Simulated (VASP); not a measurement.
BAs: single point with r2SCAN

BAs:

```xyz
2
Lattice="0.0000 2.3885 2.3885 2.3885 0.0000 2.3885 2.3885 2.3885 0.0000" Properties=species:S:1:pos:R:3 pbc="T T T"
B     0.1732    0.1732    0.1732
As    3.5827    3.5827    3.5827
```

This cell differs from its parent crystal: all B atoms moved +0.300 Å, as atom 1 along Cartesian [1 1 1].

```json
{"Program": "VASP 6.6.1", "Task": "single point", "Functional": "r2SCAN", "Potentials or basis": "VASP PAW PBE potentials, release 64 (B, As)", "Cutoff": "550 eV", "k mesh": "10 × 10 × 10", "Occupations": "gaussian, width 0.05 eV", "Spin": "no spin polarisation", "Dipole correction": "no", "Further INCAR settings": "ALGO = Normal; EDIFF = 1e-06; NBANDS = 11"}
```

```
Pressure               : 4.5 GPa
Largest force          : 2.638 eV/Å
Band gap on the k mesh : zero (band 4 reaches 7.73 eV, above the bottom of band 5 at 7.12 eV)
```

Forces on the atoms (eV/Å):
```
B   -1.523 -1.523 -1.523
As   1.523  1.523  1.523
```

Stress tensor (GPa, compression positive):
```
 4.52 -3.13 -3.13
-3.13  4.52 -3.13
-3.13 -3.13  4.52
```

Levels at points of the mesh, in eV from the Fermi level:
| k point | band 1 | band 2 | band 3 | band 4 | band 5 | band 6 | band 7 | band 8 |
| --- | --- | --- | --- | --- | --- | --- | --- | --- |
| (0.00, 0.00, 0.00) | -17.44 | -2.33 | -2.33 | 0.50 | 1.48 | 2.97 | 2.97 | 3.82 |
| (0.50, 0.00, 0.00) | -14.34 | -10.86 | -4.23 | -1.65 | 1.35 | 2.62 | 5.83 | 8.30 |
| (0.50, 0.50, 0.50) | -14.80 | -9.43 | -3.52 | -3.52 | 1.39 | 3.26 | 3.26 | 7.71 |
| (0.50, 0.50, 0.00) | -13.11 | -10.34 | -5.97 | -4.94 | -0.08 | 0.48 | 11.01 | 11.38 |

It took 100 s on 1 thread of Intel(R) Xeon(R) Platinum 8375C CPU @ 2.90GHz (Ice Lake), on a shared host, peak memory 0.19 GiB.

Caveat: the cell differs from its parent crystal (all B atoms moved +0.300 Å, as atom 1 along Cartesian [1 1 1]); the PAW data sets were made with another functional, which shifts forces and pressure a little.
